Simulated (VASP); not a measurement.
A run of VASP 6.6.1 is set up as follows.

The input INCAR:

```
SYSTEM = Zn7Cu
PREC = Accurate ; ENCUT = 520
EDIFF = 1E-6 ; ISMEAR = 0
SIGMA = 0.1 ; LREAL = Auto
LASPH = .TRUE. ; NELM = 60
ALGO = Normal ; ISIF = 2
LWAVE = .FALSE. ; LCHARG = .FALSE.
GGA = PE ; ISYM = 0
NBANDS = 109
```

Contents of KPOINTS:

```
Automatic mesh
0
Gamma
  2 2 2
  0.5 0.5 0.5
```

File POSCAR:

```
Zn7Cu
1.0
    5.5045226286     -0.0000085945      0.0000134723
   -0.0000085945      6.4476928900     -0.0239710484
    0.0000134723     -0.0239710484      6.4476811843
Cu Zn
2 14
Direct
    0.9996168831      0.5400458626     -0.0393153569
   -0.0003844936      1.0400630959      0.4606913859
    0.9996232189      0.9559171510      0.0448432649
    0.4996202947     -0.0372658796      0.0380051698
    0.2437286271      0.2898933082      0.2108405662
    0.4996203542      0.5397282921      0.9609846869
    0.4996212119      1.0397284756      0.4609819312
    0.7555049494      0.2899115177      0.2108650978
   -0.0003808850      0.4559283128      0.5448535336
    0.2464611000      0.7114367781      0.2892665877
    0.2464703972      0.2114352794      0.7892627861
    0.4996277847      0.4627288374      0.5379963553
    0.7527758512      0.7114635752      0.2892888273
    0.7527784443      0.2114582052      0.7892864613
    0.2437338822      0.7898851431      0.7108369761
    0.7555035551      0.7899093521      0.7108620966
```

Potentials or basis: VASP PAW PBE potentials, release 64 (Cu, Zn).

Command:

```bash
$ cat potpaw_PBE.64/Cu/POTCAR potpaw_PBE.64/Zn/POTCAR > POTCAR
$ mpirun -np 1 vasp_std > vasp.out
```

Task: Predict the largest force.

Result: 0.014 eV/Å.

Task: Predict the pressure.

Result: 0.5 GPa.

Task: What does it give for the band gap on the k mesh?

Result: 1.64 eV.

Stress tensor (GPa, compression positive):
```
 0.41  0.00  0.00
 0.00  0.50 -0.05
 0.00 -0.05  0.51
```

Caveat: the k points lie up to 0.57 Å⁻¹ apart; a shifted mesh leaves out Γ, where band edges can lie. A k mesh can miss the band edges.

Timing: the PBE single point behind this (16 atoms in its input) took 5.2 min of wall time on one MPI rank of Intel Xeon Platinum 8259CL (Skylake/Cascade Lake). The host was shared, so the time is rough.
